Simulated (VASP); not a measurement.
# CaB6 (P1) in VASP: single point with PBE

Aim: the single point of CaB6 with PBE.

All numbers are computed with VASP 6.6.1; they aren't measurements. Logs are shortened: lines on timing, memory, paths and dates and some standing lists are left out, and cuts for length are marked.

### 1 The cell of the first run

The typed cell holds 14 atoms: a = 8.294 Å, b = 4.147 Å, c = 4.147 Å, α = 90.00°, β = 90.00°, γ = 90.00°.

### 2 Single point, PBE

INCAR

```
PREC = Accurate
ENCUT = 520
EDIFF = 1E-6
ISMEAR = 0
SIGMA = 0.05
LREAL = F
LASPH = T
NELM = 60
ALGO = Normal
ISIF = 2
LWAVE = F
LCHARG = F
GGA = PE
NBANDS = 41
```

KPOINTS

```
regular mesh
0
Gamma
  2 4 4
```

POSCAR

```
CaB6
1.0
    8.2940071454      0.0000000000      0.0000000000
    0.0000000000      4.1470035727      0.0000000000
    0.0000000000      0.0000000000      4.1470035727
Ca B
2 12
Direct
    0.0163765231     -0.0002797200      0.0195517073
    0.5132045253      0.0214771939      0.0270973965
    0.0953326885      0.5127422638      0.4809323081
    0.4025845338      0.5071452105      0.4660946069
    0.2460534413      0.4862395136      0.1705937763
    0.2478854869      0.4853014869      0.7742870108
    0.2453067576      0.2043084808      0.4647678658
    0.2505020750      0.7998760893      0.4703000530
    0.5998050053      0.5142689083      0.4839484618
    0.8971609102      0.5330217255      0.4845587820
    0.7552445869      0.5180258378      0.1741920371
    0.7507227678      0.5201813700      0.7657278187
    0.7533837252      0.2245083670      0.4723449029
    0.7512190297      0.8179267128      0.4808148739
```

Potentials or basis: VASP PAW PBE potentials, release 64 (Ca_sv, B).

The run is started by

```
$ cat potpaw_PBE.64/Ca_sv/POTCAR potpaw_PBE.64/B/POTCAR > POTCAR
$ mpirun -np 1 vasp_std > vasp.out
```

OUTCAR:

```text
PREC = Accurate
   ENCUT = 520
   EDIFF = 1E-6
   ISMEAR = 0
   LREAL = F
   LASPH = T
   NELM = 60
   ISIF = 2
   GGA = PE

 ion  position               nearest neighbor table
   1  0.016  1.000  0.020-
   2  0.513  0.021  0.027-
   3  0.095  0.513  0.481-  10 1.65   8 1.75   6 1.76   7 1.79   5 1.80
   4  0.403  0.507  0.466-   9 1.64   8 1.75   5 1.79   7 1.81   6 1.81
   5  0.246  0.486  0.171-   6 1.64   7 1.69   4 1.79   3 1.80   8 1.80
   6  0.248  0.485  0.774-   5 1.64   7 1.73   3 1.76   4 1.81   8 1.81
   7  0.245  0.204  0.465-   8 1.68   5 1.69   6 1.73   3 1.79   4 1.81
   8  0.251  0.800  0.470-   7 1.68   4 1.75   3 1.75   5 1.80   6 1.81
   9  0.600  0.514  0.484-   4 1.64  12 1.71  13 1.75  14 1.78  11 1.82
  10  0.897  0.533  0.485-   3 1.65  12 1.68  14 1.69  11 1.75  13 1.75
  11  0.755  0.518  0.174-  12 1.69  13 1.74  10 1.75  14 1.78   9 1.82
  12  0.751  0.520  0.766-  10 1.68  11 1.69  14 1.71   9 1.71  13 1.73
  13  0.753  0.225  0.472-  14 1.69  12 1.73  11 1.74  10 1.75   9 1.75
  14  0.751  0.818  0.481-  13 1.69  10 1.69  12 1.71   9 1.78  11 1.78

  LATTYP: Found a simple tetragonal cell.
 ALAT       =     4.1470035727
 C/A-ratio  =     2.0000000000

  Lattice vectors:

 A1 = (   0.0000000000,   4.1470035727,   0.0000000000)
 A2 = (   0.0000000000,   0.0000000000,   4.1470035727)
 A3 = (   8.2940071454,   0.0000000000,   0.0000000000)

Analysis of symmetry for initial positions (statically):
=====================================================================
 Subroutine PRICEL returns:
 Original cell was already a primitive cell.

 Routine SETGRP: Setting up the symmetry group for a
 simple tetragonal supercell.

 Subroutine GETGRP returns: Found  1 space group operations
 (whereof  1 operations were pure point group operations)
 out of a pool of 16 trial point group operations.

The static configuration has the point symmetry C_1 .

Analysis of symmetry for dynamics (positions and initial velocities):
=====================================================================
 Subroutine PRICEL returns:
 Original cell was already a primitive cell.

 Routine SETGRP: Setting up the symmetry group for a
 simple tetragonal supercell.

 Subroutine GETGRP returns: Found  1 space group operations
 (whereof  1 operations were pure point group operations)
 out of a pool of 16 trial point group operations.

The dynamic configuration has the point symmetry C_1 .

 Subroutine INISYM returns: Found  1 space group operations
 (whereof  1 operations are pure point group operations),
 and found     1 'primitive' translations

----------------------------------------------------------------------------------------

                                     Primitive cell

  volume of cell :     142.6373

  direct lattice vectors                    reciprocal lattice vectors
     8.294007145  0.000000000  0.000000000     0.120568982  0.000000000  0.000000000
     0.000000000  4.147003573  0.000000000     0.000000000  0.241137964  0.000000000
     0.000000000  0.000000000  4.147003573     0.000000000  0.000000000  0.241137964

  length of vectors
     8.294007145  4.147003573  4.147003573     0.120568982  0.241137964  0.241137964

  position of ions in fractional coordinates (direct lattice)
     0.016376523  0.999720280  0.019551707
     0.513204525  0.021477194  0.027097396
     0.095332689  0.512742264  0.480932308
     0.402584534  0.507145210  0.466094607
     0.246053441  0.486239514  0.170593776
     0.247885487  0.485301487  0.774287011
     0.245306758  0.204308481  0.464767866
     0.250502075  0.799876089  0.470300053
     0.599805005  0.514268908  0.483948462
     0.897160910  0.533021725  0.484558782
     0.755244587  0.518025838  0.174192037
     0.750722768  0.520181370  0.765727819
     0.753383725  0.224508367  0.472344903
     0.751219030  0.817926713  0.480814874

  ion indices of the primitive-cell ions
   primitive index   ion index
                 1           1
                 2           2
                 3           3
                 4           4
                 5           5
                 6           6
                 7           7
                 8           8
                 9           9
                10          10
                11          11
                12          12
                13          13
                14          14

----------------------------------------------------------------------------------------

 KPOINTS: regular mesh

Automatic generation of k-mesh.
 Grid dimensions read from file:
 generate k-points for:    2    4    4

 Generating k-lattice:

  Cartesian coordinates                     Fractional coordinates (reciprocal lattice)
     0.060284491  0.000000000  0.000000000     0.500000000  0.000000000  0.000000000
     0.000000000  0.060284491  0.000000000     0.000000000  0.250000000  0.000000000
     0.000000000  0.000000000  0.060284491     0.000000000  0.000000000  0.250000000

  Length of vectors
     0.060284491  0.060284491  0.060284491

  Shift w.r.t. Gamma in fractional coordinates (k-lattice)
     0.000000000  0.000000000  0.000000000

 Subroutine IBZKPT returns following result:
 ===========================================

 Found     20 irreducible k-points:

 Following reciprocal coordinates:
            Coordinates               Weight
  0.000000  0.000000  0.000000      1.000000
  0.500000  0.000000  0.000000      1.000000
  0.000000  0.250000  0.000000      2.000000
  0.000000  0.000000  0.250000      2.000000
  0.500000  0.250000  0.000000      2.000000
  0.500000  0.000000  0.250000      2.000000
[... 12 lines left out ...]
  0.000000  0.500000  0.500000      1.000000
  0.500000  0.500000  0.500000      1.000000
   k-points           NKPTS =     20   k-points in BZ     NKDIM =     20   number of bands    NBANDS=     41
   number of dos      NEDOS =    301   number of ions     NIONS =     14
   total plane-waves  NPLWV =  65536
   dimension x,y,z NGX =    64 NGY =   32 NGZ =   32
   dimension x,y,z NGXF=   128 NGYF=   64 NGZF=   64
   ions per type =               2  12
   NGX,Y,Z   is equivalent  to a cutoff of  12.83, 12.83, 12.83 a.u.
   NGXF,Y,Z  is equivalent  to a cutoff of  25.66, 25.66, 25.66 a.u.
 SYSTEM =  unknown system
   PREC   = accura    normal or accurate (medium, high low for compatibility)
   ISTART =      0    job   : 0-new  1-cont  2-samecut
   ICHARG =      2    charge: 1-file 2-atom 10-const
   ISPIN  =      1    spin polarized calculation?
   LNONCOLLINEAR =      F non collinear calculations
   LSORBIT =      F    spin-orbit coupling
   LASPH  =      T    aspherical Exc in radial PAW
   ENCUT  =  520.0 eV  38.22 Ry    6.18 a.u.  15.42  7.71  7.71*2*pi/ulx,y,z
   NELM   =     60;   NELMIN=  2; NELMDL= -5     # of ELM steps
   EDIFF  = 0.1E-05   stopping-criterion for ELM
   LREAL  =      F    real-space projection
   EDIFFG = 0.1E-04   stopping-criterion for IOM
   NSW    =      0    number of steps for IOM
   IBRION =     -1    ionic relax: 0-MD 1-quasi-New 2-CG
   NFREE  =      0    steps in history (QN), initial steepest desc. (CG)
   ISIF   =      2    stress and relaxation
   ISYM   =      2    0-nonsym 1-usesym 2-fastsym
   POTIM  = 0.5000    time-step for ionic-motion
   TEBEG  =    0.0;   TEEND  =   0.0 temperature during run
   PSTRESS=    0.0 pullay stress
   NELECT =      56.0000    total number of electrons
   NUPDOWN=      -1.0000    fix difference up-down
   EMIN   =  10.00;   EMAX   =-10.00  energy-range for DOS
   EFERMI =   0.00;   METHOD = LEGACY
   ISMEAR =     0;   SIGMA  =   0.05  broadening in eV -4-tet -1-fermi 0-gaus
   EFERMI_NEDOS =   21; number of points for ismear=-14 and -15
   IALGO  =     38    algorithm
   IMIX   =      4    mixing-type and parameters
     AMIX     =   0.40;   BMIX     =  1.00
     AMIX_MAG =   1.60;   BMIX_MAG =  1.00
  volume/ion in A,a.u.               =      10.19        68.75
  Fermi-wavevector in a.u.,A,eV,Ry     =   1.198744  2.265298 19.551396  1.436987
  Thomas-Fermi vector in A             =   2.334625
   LORBIT       =      0    0 simple, 1 ext, 2 COOP (PROOUT), +10 PAW based schemes
   GGA     = PE    functional components
   LHFCALC =     F    Hartree Fock is set to
   AEXX    =    0.0000 exact exchange contribution
   IVDW    =     0    specifies the selected vdW correction
   LEPSILON=     F    determine dielectric tensor
   LRPA    =     F    only Hartree local field effects (RPA)
 non-spin polarized calculation
 Gauss-broadening in eV      SIGMA  =   0.05
  energy-cutoff  :      520.00
  volume of cell :      142.64
 maximum number of plane-waves:      3872
 NGX is ok and might be reduce to    64

 number of electron      56.0000002 magnetization

 Free energy of the ion-electron system (eV)
  ---------------------------------------------------
  ext. energy  EPLUGINS =         0.00000000
  ---------------------------------------------------
  free energy    TOTEN  =       -89.57190297 eV

  energy without entropy =      -89.56836728  energy(sigma->0) =      -89.57013512

 E-fermi :   4.6546     XC(G=0): -10.5601

 val. band max:        4.6349910296   @ k =   0.0000   0.0000   0.0000
 cond. band min:       4.6608441482   @ k =   0.0000   0.0000   0.0000
 fundamental gap:      0.0258531186
 Fermi energy:         4.6546291827

 k-point     1 :       0.0000    0.0000    0.0000
  band No.  band energies     occupation
      1     -36.4086      2.00000
      2     -36.3548      2.00000
      3     -17.4442      2.00000
      4     -17.4118      2.00000
      5     -17.3983      2.00000
      6     -17.3685      2.00000
[... 32 lines left out ...]
     39       9.4085      0.00000
     40       9.5400      0.00000

 k-point     2 :       0.5000    0.0000    0.0000
  band No.  band energies     occupation
      1     -36.4086      2.00000
      2     -36.3548      2.00000
      3     -17.4294      2.00000
      4     -17.4116      2.00000
      5     -17.3973      2.00000
      6     -17.3843      2.00000
[... 32 lines left out ...]
     39       9.2530      0.00000
     40       9.3205      0.00000

 k-point     3 :       0.0000    0.2500    0.0000
  band No.  band energies     occupation
      1     -36.4074      2.00000
      2     -36.3536      2.00000
      3     -17.4392      2.00000
      4     -17.4286      2.00000
      5     -17.4062      2.00000
      6     -17.3803      2.00000
[... 32 lines left out ...]
     39       9.4503      0.00000
     40       9.6326      0.00000

 k-point     4 :       0.0000    0.0000    0.2500
  band No.  band energies     occupation
      1     -36.4075      2.00000
      2     -36.3536      2.00000
      3     -17.4413      2.00000
      4     -17.4364      2.00000
      5     -17.3957      2.00000
      6     -17.3877      2.00000
[... 32 lines left out ...]
     39       9.4950      0.00000
     40       9.6659      0.00000
[... 600 lines left out ...]
     39      10.4591      0.00000
     40      10.5756      0.00000

 k-point    19 :       0.0000    0.5000    0.5000
  band No.  band energies     occupation
      1     -36.4040      2.00000
      2     -36.3500      2.00000
      3     -17.4569      2.00000
      4     -17.4464      2.00000
      5     -17.4210      2.00000
      6     -17.4052      2.00000
[... 32 lines left out ...]
     39       9.4961      0.00000
     40      10.1187      0.00000

 k-point    20 :       0.5000    0.5000    0.5000
  band No.  band energies     occupation
      1     -36.4039      2.00000
      2     -36.3500      2.00000
      3     -17.4564      2.00000
      4     -17.4457      2.00000
      5     -17.4106      2.00000
      6     -17.4048      2.00000
[... 32 lines left out ...]
     39       9.9533      0.00000
     40      10.0140      0.00000
 [bands above 40 left out]

------------------------ aborting loop because EDIFF is reached ----------------------------------------

  FORCE on cell =-STRESS in cart. coord.  units (eV):
  Direction    XX          YY          ZZ          XY          YZ          ZX
  --------------------------------------------------------------------------------------
  -------------------------------------------------------------------------------------
  Total        0.3885282      0.8190772      1.1628570     -0.8498226     -0.8301389      1.2998513
  in kB        4.3641520      9.2003043     13.0618193     -9.5456524     -9.3245547     14.6006112
  external PRESSURE =       8.8754252 kB  Pullay stress =       0.0000000 kB

 VOLUME and BASIS-vectors are now :
 -----------------------------------------------------------------------------
  energy-cutoff  :      520.00
  volume of cell :      142.64
      direct lattice vectors                 reciprocal lattice vectors
     8.294007145  0.000000000  0.000000000     0.120568982  0.000000000  0.000000000
     0.000000000  4.147003573  0.000000000     0.000000000  0.241137964  0.000000000
     0.000000000  0.000000000  4.147003573     0.000000000  0.000000000  0.241137964

 POSITION                                       TOTAL-FORCE (eV/Angst)
 -----------------------------------------------------------------------------------
      0.13583      4.14584      0.08108        -0.337250      0.008792     -0.378035
      4.25652      0.08907      0.11237        -0.106682     -0.083939     -0.373347
      0.79069      2.12634      1.99443         1.222109      0.029763     -0.100569
      3.33904      2.10313      1.93290        -1.688831     -0.045718      0.562139
      2.04077      2.01644      0.70745         0.207943      0.765993      0.591713
      2.05596      2.01255      3.21097         0.201459      0.593114     -1.057930
      2.03458      0.84727      1.92739         0.398946     -0.387903      0.639152
      2.07767      3.31709      1.95034        -0.066848     -0.459301      0.108749
      4.97479      2.13268      2.00694         0.811827      0.197291     -0.729137
      7.44106      2.21044      2.00947         0.589647     -0.849705     -0.539618
      6.26400      2.14826      0.72238        -0.522758      0.145740      0.095601
      6.22650      2.15719      3.17548        -0.145911     -0.178941      1.697348
      6.24857      0.93104      1.95882        -0.118688     -0.379096      0.082672
      6.23062      3.39195      1.99394        -0.444963      0.643910     -0.598739
 -----------------------------------------------------------------------------------
    total drift:                                0.000020     -0.000008      0.000002

  FREE ENERGIE OF THE ION-ELECTRON SYSTEM (eV)
  ---------------------------------------------------
  free  energy   TOTEN  =       -89.5719029680 eV

  energy  without entropy=      -89.5683672816  energy(sigma->0) =      -89.57013512
```

Run time: 2 min. Hardware: 1 thread of Intel Xeon 8481C, shared host; peak memory 0.29 GiB.

Results:

- Free energy: -89.5719 eV
- Pressure: 0.9 GPa
- Largest force: 1.781 eV/Å
- Band gap on the k mesh: 0.03 eV

Forces in eV/Å, atoms in the order of the input:
```
Ca  -0.337  0.009 -0.378
Ca  -0.107 -0.084 -0.373
B    1.222  0.030 -0.101
B   -1.689 -0.046  0.562
B    0.208  0.766  0.592
B    0.201  0.593 -1.058
B    0.399 -0.388  0.639
B   -0.067 -0.459  0.109
B    0.812  0.197 -0.729
B    0.590 -0.850 -0.540
B   -0.523  0.146  0.096
B   -0.146 -0.179  1.697
B   -0.119 -0.379  0.083
B   -0.445  0.644 -0.599
```

Caveat: the atoms stand as in a frame of molecular dynamics; forces of over 1 eV/Å act on the atoms, so gaps and moduli don't describe the material at rest. A k mesh can miss the band edges.
